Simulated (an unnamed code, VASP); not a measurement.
One calculation of TiN, two programs

INCAR

```
PREC     = Accurate       # precision mode
ENCUT    = 600            # plane-wave cutoff, eV
EDIFF    = 1E-6           # SCF threshold, eV
ISMEAR   = 1              # smearing method
SIGMA    = 0.1            # smearing width, eV
LREAL    = False          # projectors in reciprocal space
LASPH    = True           # aspherical terms in the spheres
NELM     = 120            # most SCF steps
ALGO     = Normal         # electronic algorithm
ISIF     = 2              # what is computed and relaxed
LWAVE    = False          # write WAVECAR
LCHARG   = False          # write CHGCAR
GGA      = CA             # functional
NBANDS   = 82             # bands
GGA_COMPAT= False
```

Contents of KPOINTS:

```
Automatic mesh
0
Gamma
  4 4 4
```

POSCAR

```
TiN
1.0
    0.0000000000      4.2465873478      4.2465873478
    4.2465873478      0.0000000000      4.2465873478
    4.2465873478      4.2465873478      0.0000000000
Ti N
8 8
Direct
    0.0000000000      0.0000000000      0.0000000000
    0.0000000000      0.0000000000      0.5000000000
    0.0000000000      0.5000000000      0.0000000000
    0.0000000000      0.5000000000      0.5000000000
    0.5000000000      0.0000000000      0.0000000000
    0.5000000000      0.0000000000      0.5000000000
    0.5000000000      0.5000000000      0.0000000000
    0.5000000000      0.5000000000      0.5000000000
    0.2500000000      0.2500000000      0.2500000000
    0.2500000000      0.2500000000      0.7500000000
    0.2500000000      0.7500000000      0.2500000000
    0.2500000000      0.7500000000      0.7500000000
    0.7500000000      0.2500000000      0.2500000000
    0.7500000000      0.2500000000      0.7500000000
    0.7500000000      0.7500000000      0.2500000000
    0.7500000000      0.7500000000      0.7500000000
```

Input for the unnamed code:

```yaml
crystal:
  lattice:
    - [0.0, 4.2465873478, 4.2465873478]
    - [4.2465873478, 0.0, 4.2465873478]
    - [4.2465873478, 4.2465873478, 0.0]
  atoms:
    - { symbol: Ti, position: [0.0, 0.0, 0.0] }
    - { symbol: "N", position: [0.25, 0.25, 0.25] }
    - { symbol: Ti, position: [0.0, 0.0, 0.5] }
    - { symbol: "N", position: [0.25, 0.25, 0.75] }
    - { symbol: Ti, position: [0.0, 0.5, 0.0] }
    - { symbol: "N", position: [0.25, 0.75, 0.25] }
    - { symbol: Ti, position: [0.0, 0.5, 0.5] }
    - { symbol: "N", position: [0.25, 0.75, 0.75] }
    - { symbol: Ti, position: [0.5, 0.0, 0.0] }
    - { symbol: "N", position: [0.75, 0.25, 0.25] }
    - { symbol: Ti, position: [0.5, 0.0, 0.5] }
    - { symbol: "N", position: [0.75, 0.25, 0.75] }
    - { symbol: Ti, position: [0.5, 0.5, 0.0] }
    - { symbol: "N", position: [0.75, 0.75, 0.25] }
    - { symbol: Ti, position: [0.5, 0.5, 0.5] }
    - { symbol: "N", position: [0.75, 0.75, 0.75] }
basis:
  ecutwfc: 420
  xc_grid: 2
hamiltonian:
  xc: lda
  pseudopotentials: { kind: paw, paw: { folder: soft_1 } }
kpoints:
  mp_grid: { grid: [4, 4, 4] }
scf:
  occupations: { method: methfessel_paxton, width: 0.1 }
  max_iter: 120
output:
  forces: true
  stress: true
```

Alike in both runs: task single point; functional LDA; k mesh 4 × 4 × 4; occupations methfessel-paxton of order 1, width 0.1 eV; no spin polarisation.

|  | VASP | unnamed code |
| --- | --- | --- |
| version | VASP 6.6.1 | unnamed code |
| potentials or method | VASP PAW LDA potentials, release 64 (Ti_sv, N), cutoff 600 eV | plane-wave PAW DFT |
| valence electrons in the cell | 136 | 136 |

|  | VASP | unnamed code | unnamed code less VASP |
| --- | --- | --- | --- |
| pressure (GPa) | -14.2 | -15.0 | -0.85 |

LDA's correlation is that of Perdew and Zunger in VASP and of Perdew and Wang (1992) in the unnamed code.

Run times:

|  | unnamed code | VASP |
| --- | --- | --- |
| wall time | 1.4 s | not given |
| run on | 4 threads | 1 core |
| processor | Intel Xeon 6975P-C (Granite Rapids) | Intel Xeon 6975P-C (Granite Rapids) |
| launch command | `dft run input.yaml --threads 4 --pin off --max-ram 9420MiB --backend cpu --events-out ev --progress --plain --runs-dir out` | `mpirun -np 1 vasp_std > vasp.out` |

Each time is that of a single run on a shared host, so it is rough. A run may also have computed things that aren't shown. The unnamed code was a development build. These times show the scale of the cost.
